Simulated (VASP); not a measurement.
# Tc (Pm-3m) in VASP: notebook

The runs below take Tc through single point, with PBEsol.

All numbers are computed with VASP 6.6.1; they aren't measurements. Logs are shortened: lines on timing, memory, paths and dates and some standing lists are left out, and cuts for length are marked.

### Step 1. The cell of the first run

The structure is cubic, space group Pm-3m (No. 221). Conventional cell: a = 2.503 Å, b = 2.503 Å, c = 2.503 Å, α = 90.00°, β = 90.00°, γ = 90.00°. Tc (site symmetry m-3m) has 6 Tc at 2.50 Å within 3.3 Å.

This isn't the form of Tc at room conditions, which is hcp.

### Step 2. Single point, PBEsol

INCAR

```
SYSTEM = Tc
PREC     = Accurate       ! precision mode
ENCUT    = 500            ! plane-wave cutoff, eV
EDIFF    = 1E-6           ! SCF threshold, eV
ISMEAR   = 1              ! smearing method
SIGMA    = 0.1            ! smearing width, eV
LREAL    = .FALSE.        ! projectors in reciprocal space
LASPH    = .TRUE.         ! aspherical terms in the spheres
NELM     = 120            ! most SCF steps
ALGO     = Normal         ! electronic algorithm
ISIF     = 2              ! what is computed and relaxed
LWAVE    = .FALSE.        ! write WAVECAR
LCHARG   = .FALSE.        ! write CHGCAR
GGA      = PS             ! functional
NBANDS   = 12             ! bands
GGA_COMPAT= .FALSE.
```

KPOINTS

```
regular mesh
0
G
  17 17 17
  0 0 0
```

POSCAR

```
Tc
1.0
    2.5034681870      0.0000000000      0.0000000000
    0.0000000000      2.5034681870      0.0000000000
    0.0000000000      0.0000000000      2.5034681870
Tc
1
Direct
    0.0000000000      0.0000000000      0.0000000000
```

Potentials or basis: VASP PAW PBE potentials, release 64 (Tc_pv).

The run is started by

```sh
cat potpaw_PBE.64/Tc_pv/POTCAR > POTCAR
mpirun -np 1 vasp_std > vasp.out
```

OUTCAR:

```text
SYSTEM = Tc
   PREC = Accurate
   ENCUT = 500
   EDIFF = 1E-6
   ISMEAR = 1
   LREAL = .FALSE.
   LASPH = .TRUE.
   NELM = 120
   ISIF = 2
   GGA = PS

 ion  position               nearest neighbor table
   1  0.000  0.000  0.000-

  LATTYP: Found a simple cubic cell.
 ALAT       =     2.5034681870

  Lattice vectors:

 A1 = (   2.5034681870,   0.0000000000,   0.0000000000)
 A2 = (   0.0000000000,   2.5034681870,   0.0000000000)
 A3 = (   0.0000000000,   0.0000000000,   2.5034681870)

Analysis of symmetry for initial positions (statically):
=====================================================================
 Subroutine PRICEL returns:
 Original cell was already a primitive cell.

 Routine SETGRP: Setting up the symmetry group for a
 simple cubic supercell.

 Subroutine GETGRP returns: Found 48 space group operations
 (whereof 48 operations were pure point group operations)
 out of a pool of 48 trial point group operations.

The static configuration has the point symmetry O_h .

Analysis of symmetry for dynamics (positions and initial velocities):
=====================================================================
 Subroutine PRICEL returns:
 Original cell was already a primitive cell.

 Routine SETGRP: Setting up the symmetry group for a
 simple cubic supercell.

 Subroutine GETGRP returns: Found 48 space group operations
 (whereof 48 operations were pure point group operations)
 out of a pool of 48 trial point group operations.

The dynamic configuration has the point symmetry O_h .

 Subroutine INISYM returns: Found 48 space group operations
 (whereof 48 operations are pure point group operations),
 and found     1 'primitive' translations

----------------------------------------------------------------------------------------

                                     Primitive cell

  volume of cell :      15.6901

  direct lattice vectors                    reciprocal lattice vectors
     2.503468187  0.000000000  0.000000000     0.399445859  0.000000000  0.000000000
     0.000000000  2.503468187  0.000000000     0.000000000  0.399445859  0.000000000
     0.000000000  0.000000000  2.503468187     0.000000000  0.000000000  0.399445859

  length of vectors
     2.503468187  2.503468187  2.503468187     0.399445859  0.399445859  0.399445859

  position of ions in fractional coordinates (direct lattice)
     0.000000000  0.000000000  0.000000000

  ion indices of the primitive-cell ions
   primitive index   ion index
                 1           1

----------------------------------------------------------------------------------------

 KPOINTS: regular mesh

Automatic generation of k-mesh.
 Grid dimensions read from file:
 generate k-points for:   17   17   17

 Generating k-lattice:

  Cartesian coordinates                     Fractional coordinates (reciprocal lattice)
     0.023496815  0.000000000  0.000000000     0.058823529  0.000000000  0.000000000
     0.000000000  0.023496815  0.000000000     0.000000000  0.058823529  0.000000000
     0.000000000  0.000000000  0.023496815     0.000000000  0.000000000  0.058823529

  Length of vectors
     0.023496815  0.023496815  0.023496815

  Shift w.r.t. Gamma in fractional coordinates (k-lattice)
     0.000000000  0.000000000  0.000000000

 Subroutine IBZKPT returns following result:
 ===========================================

 Found    165 irreducible k-points:

 Following reciprocal coordinates:
            Coordinates               Weight
  0.000000  0.000000  0.000000      1.000000
  0.058824  0.000000  0.000000      6.000000
  0.117647  0.000000  0.000000      6.000000
  0.176471  0.000000  0.000000      6.000000
  0.235294  0.000000  0.000000      6.000000
  0.294118  0.000000  0.000000      6.000000
[... 16 lines left out ...]
  0.411765  0.117647  0.000000     24.000000
  0.470588  0.117647  0.000000     24.000000
 [... further k-points ...]
   k-points           NKPTS =    165   k-points in BZ     NKDIM =    165   number of bands    NBANDS=     12
   number of dos      NEDOS =    301   number of ions     NIONS =      1
   total plane-waves  NPLWV =   5832
   dimension x,y,z NGX =    18 NGY =   18 NGZ =   18
   dimension x,y,z NGXF=    36 NGYF=   36 NGZF=   36
   ions per type =               1
   NGX,Y,Z   is equivalent  to a cutoff of  11.95, 11.95, 11.95 a.u.
   NGXF,Y,Z  is equivalent  to a cutoff of  23.91, 23.91, 23.91 a.u.
 SYSTEM =  Tc
   PREC   = accura    normal or accurate (medium, high low for compatibility)
   ISTART =      0    job   : 0-new  1-cont  2-samecut
   ICHARG =      2    charge: 1-file 2-atom 10-const
   ISPIN  =      1    spin polarized calculation?
   LNONCOLLINEAR =      F non collinear calculations
   LSORBIT =      F    spin-orbit coupling
   LASPH  =      T    aspherical Exc in radial PAW
   ENCUT  =  500.0 eV  36.75 Ry    6.06 a.u.   4.56  4.56  4.56*2*pi/ulx,y,z
   NELM   =    120;   NELMIN=  2; NELMDL= -5     # of ELM steps
   EDIFF  = 0.1E-05   stopping-criterion for ELM
   LREAL  =      F    real-space projection
   EDIFFG = 0.1E-04   stopping-criterion for IOM
   NSW    =      0    number of steps for IOM
   IBRION =     -1    ionic relax: 0-MD 1-quasi-New 2-CG
   NFREE  =      0    steps in history (QN), initial steepest desc. (CG)
   ISIF   =      2    stress and relaxation
   ISYM   =      2    0-nonsym 1-usesym 2-fastsym
   POTIM  = 0.5000    time-step for ionic-motion
   TEBEG  =    0.0;   TEEND  =   0.0 temperature during run
   PSTRESS=    0.0 pullay stress
   NELECT =      13.0000    total number of electrons
   NUPDOWN=      -1.0000    fix difference up-down
   EMIN   =  10.00;   EMAX   =-10.00  energy-range for DOS
   EFERMI =   0.00;   METHOD = LEGACY
   ISMEAR =     1;   SIGMA  =   0.10  broadening in eV -4-tet -1-fermi 0-gaus
   EFERMI_NEDOS =   21; number of points for ismear=-14 and -15
   IALGO  =     38    algorithm
   IMIX   =      4    mixing-type and parameters
     AMIX     =   0.40;   BMIX     =  1.00
     AMIX_MAG =   1.60;   BMIX_MAG =  1.00
  volume/ion in A,a.u.               =      15.69       105.88
  Fermi-wavevector in a.u.,A,eV,Ry     =   1.537614  2.905668 32.167649  2.364256
  Thomas-Fermi vector in A             =   2.644098
   LORBIT       =      0    0 simple, 1 ext, 2 COOP (PROOUT), +10 PAW based schemes
   GGA     = PS    functional components
   LHFCALC =     F    Hartree Fock is set to
   AEXX    =    0.0000 exact exchange contribution
   IVDW    =     0    specifies the selected vdW correction
   LEPSILON=     F    determine dielectric tensor
   LRPA    =     F    only Hartree local field effects (RPA)
 non-spin polarized calculation
 Methfessel and Paxton  Order N= 1 SIGMA  =   0.10
  energy-cutoff  :      500.00
  volume of cell :       15.69
 maximum number of plane-waves:       413
   NGX =  9   NGY =  9   NGZ =  9

 number of electron      12.9999994 magnetization

 Free energy of the ion-electron system (eV)
  ---------------------------------------------------
  ext. energy  EPLUGINS =         0.00000000
  ---------------------------------------------------
  free energy    TOTEN  =       -10.15378233 eV

  energy without entropy =      -10.15305503  energy(sigma->0) =      -10.15353990

 E-fermi :  11.4445     XC(G=0): -13.2651

 val. band max:       11.4129030532   @ k =   0.4118   0.1176   0.0000
 cond. band min:      11.4468496018   @ k =   0.4706   0.2353   0.0000
 fundamental gap:      0.0339465486
 Fermi energy:        11.4445460387

 k-point     1 :       0.0000    0.0000    0.0000
  band No.  band energies     occupation
      1     -26.9419      2.00000
      2     -26.9419      2.00000
      3     -26.9419      2.00000
      4       4.2556      2.00000
      5       6.2592      2.00000
      6       6.2592      2.00000
      7      14.3205      0.00000
      8      14.3205      0.00000
      9      14.3205      0.00000
     10      27.8928      0.00000
     11      27.8928      0.00000
     12      27.8928      0.00000

 k-point     2 :       0.0588    0.0000    0.0000
  band No.  band energies     occupation
      1     -26.9961      2.00000
      2     -26.9375      2.00000
      3     -26.9375      2.00000
      4       4.3684      2.00000
      5       6.2862      2.00000
      6       6.3831      2.00000
      7      14.1780      0.00000
      8      14.1780      0.00000
      9      14.3310      0.00000
     10      27.2722      0.00000
     11      28.1129      0.00000
     12      28.1129      0.00000

 k-point     3 :       0.1176    0.0000    0.0000
  band No.  band energies     occupation
      1     -27.1490      2.00000
      2     -26.9245      2.00000
      3     -26.9245      2.00000
      4       4.6763      2.00000
      5       6.3646      2.00000
      6       6.7652      2.00000
      7      13.7910      0.00000
      8      13.7910      0.00000
      9      14.3611      0.00000
     10      25.8810      0.00000
     11      28.7262      0.00000
     12      28.7262      0.00000
[... 286 lines left out ...]
 k-point    23 :       0.4118    0.1176    0.0000
  band No.  band energies     occupation
      1     -28.2963      2.00000
      2     -27.0124      2.00000
      3     -26.7993      2.00000
      4       7.1390      2.00000
      5       7.7181      2.00000
      6       9.3238      2.00000
      7      11.4129      1.50700
      8      12.7692     -0.00000
      9      14.1568      0.00000
     10      20.4844      0.00000
     11      27.6866      0.00000
     12      30.8873      0.00000

 k-point    24 :       0.4706    0.1176    0.0000
  band No.  band energies     occupation
      1     -28.3879      2.00000
      2     -27.0025      2.00000
      3     -26.7901      2.00000
      4       7.2823      2.00000
      5       7.9437      2.00000
      6       9.1200      2.00000
      7      11.2473      2.01744
      8      13.1789     -0.00000
      9      14.1826      0.00000
     10      20.1979      0.00000
     11      27.4060      0.00000
     12      31.2969      0.00000

 [... further k-points ...]

------------------------ aborting loop because EDIFF is reached ----------------------------------------

  FORCE on cell =-STRESS in cart. coord.  units (eV):
  Direction    XX          YY          ZZ          XY          YZ          ZX
  --------------------------------------------------------------------------------------
  -------------------------------------------------------------------------------------
  Total       -0.0506419     -0.0506419     -0.0506419      0.0000000      0.0000000     -0.0000000
  in kB       -5.1712358     -5.1712358     -5.1712358      0.0000000      0.0000000     -0.0000000
  external PRESSURE =      -5.1712358 kB  Pullay stress =       0.0000000 kB

 VOLUME and BASIS-vectors are now :
 -----------------------------------------------------------------------------
  energy-cutoff  :      500.00
  volume of cell :       15.69
      direct lattice vectors                 reciprocal lattice vectors
     2.503468187  0.000000000  0.000000000     0.399445859  0.000000000  0.000000000
     0.000000000  2.503468187  0.000000000     0.000000000  0.399445859  0.000000000
     0.000000000  0.000000000  2.503468187     0.000000000  0.000000000  0.399445859

 POSITION                                       TOTAL-FORCE (eV/Angst)
 -----------------------------------------------------------------------------------
      0.00000      0.00000      0.00000         0.000000      0.000000      0.000000
 -----------------------------------------------------------------------------------
    total drift:                                0.000000      0.000000      0.000000

  FREE ENERGIE OF THE ION-ELECTRON SYSTEM (eV)
  ---------------------------------------------------
  free  energy   TOTEN  =       -10.1537823281 eV

  energy  without entropy=      -10.1530550345  energy(sigma->0) =      -10.15353990
```

Wall time 22 s (1 thread of Intel Xeon 8481C, shared host); peak memory 0.14 GiB.

Results:

```
Free energy            : -10.1538 eV
Pressure               : -0.5 GPa
Band gap on the k mesh : zero (an odd number of electrons rules out a gap without spin polarisation)
```

Caveat: the PAW data sets were made with another functional, which shifts forces and pressure a little.

### Step 3. Single point, PBEsol

This run uses another cell than the first one, of 15.53 Å³/atom.

INCAR

```
ALGO     = Normal         # electronic algorithm
EDIFF    = 1E-6           # SCF threshold, eV
ENCUT    = 500            # plane-wave cutoff, eV
GGA      = PS             # functional
GGA_COMPAT= F            
ISIF     = 2              # what is computed and relaxed
ISMEAR   = 1              # smearing method
LASPH    = T              # aspherical terms in the spheres
LCHARG   = T              # write CHGCAR
LELF     = T              # ELF
LREAL    = F              # projectors in reciprocal space
LVHAR    = T            
LWAVE    = F              # write WAVECAR
NBANDS   = 12             # bands
NELM     = 120            # most SCF steps
PREC     = Accurate       # precision mode
SIGMA    = 0.1            # smearing width, eV
```

KPOINTS

```
k-points
0
Gamma
  17 17 17
```

POSCAR

```
Tc
1.0
    2.4950953212      0.0000000000      0.0000000000
    0.0000000000      2.4950953212      0.0000000000
    0.0000000000      0.0000000000      2.4950953212
Tc
1
Direct
    0.0000000000      0.0000000000      0.0000000000
```

Potentials or basis: VASP PAW PBE potentials, release 64 (Tc_pv).

The run is started by

```sh
cat potpaw_PBE.64/Tc_pv/POTCAR > POTCAR
mpirun -np 1 vasp_std > vasp.out
```

OUTCAR:

```text
EDIFF = 1E-6
   ENCUT = 500
   GGA = PS
   ISIF = 2
   ISMEAR = 1
   LASPH = T
   LREAL = F
   NELM = 120
   PREC = Accurate

 ion  position               nearest neighbor table
   1  0.000  0.000  0.000-

  LATTYP: Found a simple cubic cell.
 ALAT       =     2.4950953212

  Lattice vectors:

 A1 = (   2.4950953212,   0.0000000000,   0.0000000000)
 A2 = (   0.0000000000,   2.4950953212,   0.0000000000)
 A3 = (   0.0000000000,   0.0000000000,   2.4950953212)

Analysis of symmetry for initial positions (statically):
=====================================================================
 Subroutine PRICEL returns:
 Original cell was already a primitive cell.

 Routine SETGRP: Setting up the symmetry group for a
 simple cubic supercell.

 Subroutine GETGRP returns: Found 48 space group operations
 (whereof 48 operations were pure point group operations)
 out of a pool of 48 trial point group operations.

The static configuration has the point symmetry O_h .

Analysis of symmetry for dynamics (positions and initial velocities):
=====================================================================
 Subroutine PRICEL returns:
 Original cell was already a primitive cell.

 Routine SETGRP: Setting up the symmetry group for a
 simple cubic supercell.

 Subroutine GETGRP returns: Found 48 space group operations
 (whereof 48 operations were pure point group operations)
 out of a pool of 48 trial point group operations.

The dynamic configuration has the point symmetry O_h .

 Subroutine INISYM returns: Found 48 space group operations
 (whereof 48 operations are pure point group operations),
 and found     1 'primitive' translations

----------------------------------------------------------------------------------------

                                     Primitive cell

  volume of cell :      15.5332

  direct lattice vectors                    reciprocal lattice vectors
     2.495095321  0.000000000  0.000000000     0.400786291  0.000000000  0.000000000
     0.000000000  2.495095321  0.000000000     0.000000000  0.400786291  0.000000000
     0.000000000  0.000000000  2.495095321     0.000000000  0.000000000  0.400786291

[... 111 lines left out ...]
   LRPA    =     F    only Hartree local field effects (RPA)
 non-spin polarized calculation
 Methfessel and Paxton  Order N= 1 SIGMA  =   0.10
  energy-cutoff  :      500.00
  volume of cell :       15.53
 maximum number of plane-waves:       413
   NGX =  9   NGY =  9   NGZ =  9

 number of electron      12.9999993 magnetization

 Free energy of the ion-electron system (eV)
  ---------------------------------------------------
  ext. energy  EPLUGINS =         0.00000000
  ---------------------------------------------------
  free energy    TOTEN  =       -10.15286446 eV

  energy without entropy =      -10.15218280  energy(sigma->0) =      -10.15263724

 E-fermi :  11.6078     XC(G=0): -13.3222

 val. band max:       11.5757737395   @ k =   0.4118   0.2941   0.0588
 cond. band min:      11.6084577501   @ k =   0.4706   0.2353   0.0000
 fundamental gap:      0.0326840106
 Fermi energy:        11.6078117927

 k-point     1 :       0.0000    0.0000    0.0000
  band No.  band energies     occupation
      1     -26.7693      2.00000
      2     -26.7693      2.00000
      3     -26.7693      2.00000
      4       4.3726      2.00000
      5       6.3549      2.00000
      6       6.3549      2.00000
      7      14.5291      0.00000
      8      14.5291      0.00000
      9      14.5291      0.00000
     10      28.1393      0.00000
     11      28.1393      0.00000
     12      28.1393      0.00000
[... 331 lines left out ...]
 k-point    24 :       0.4706    0.1176    0.0000
  band No.  band energies     occupation
      1     -28.2588      2.00000
      2     -26.8315      2.00000
      3     -26.6124      2.00000
      4       7.4010      2.00000
      5       8.0770      2.00000
      6       9.2503      2.00000
      7      11.4055      2.01481
      8      13.3612     -0.00000
      9      14.3887      0.00000
     10      20.4723      0.00000
     11      27.5959      0.00000
     12      31.5556      0.00000

 [... further k-points ...]

------------------------ aborting loop because EDIFF is reached ----------------------------------------

  FORCE on cell =-STRESS in cart. coord.  units (eV):
  Direction    XX          YY          ZZ          XY          YZ          ZX
  --------------------------------------------------------------------------------------
  -------------------------------------------------------------------------------------
  Total        0.1941900      0.1941900      0.1941900      0.0000000      0.0000000      0.0000000
  in kB       20.0297685     20.0297685     20.0297685      0.0000000      0.0000000      0.0000000
  external PRESSURE =      20.0297685 kB  Pullay stress =       0.0000000 kB

 VOLUME and BASIS-vectors are now :
 -----------------------------------------------------------------------------
  energy-cutoff  :      500.00
  volume of cell :       15.53
      direct lattice vectors                 reciprocal lattice vectors
     2.495095321  0.000000000  0.000000000     0.400786291  0.000000000  0.000000000
     0.000000000  2.495095321  0.000000000     0.000000000  0.400786291  0.000000000
     0.000000000  0.000000000  2.495095321     0.000000000  0.000000000  0.400786291

 POSITION                                       TOTAL-FORCE (eV/Angst)
 -----------------------------------------------------------------------------------
      0.00000      0.00000      0.00000         0.000000      0.000000      0.000000
 -----------------------------------------------------------------------------------
    total drift:                               -0.000000      0.000000      0.000000

  FREE ENERGIE OF THE ION-ELECTRON SYSTEM (eV)
  ---------------------------------------------------
  free  energy   TOTEN  =       -10.1528644615 eV

  energy  without entropy=      -10.1521828021  energy(sigma->0) =      -10.15263724
```

Wall time 22 s (1 thread of Intel Xeon 8481C, shared host); peak memory 0.14 GiB.

Results:

* Free energy: -10.1529 eV
* Pressure: 2.0 GPa
* Band gap on the k mesh: zero (an odd number of electrons rules out a gap without spin polarisation)

Caveat: the PAW data sets were made with another functional, which shifts forces and pressure a little.

The gap in the log of VASP goes by the Fermi energy; the results here count the filled bands.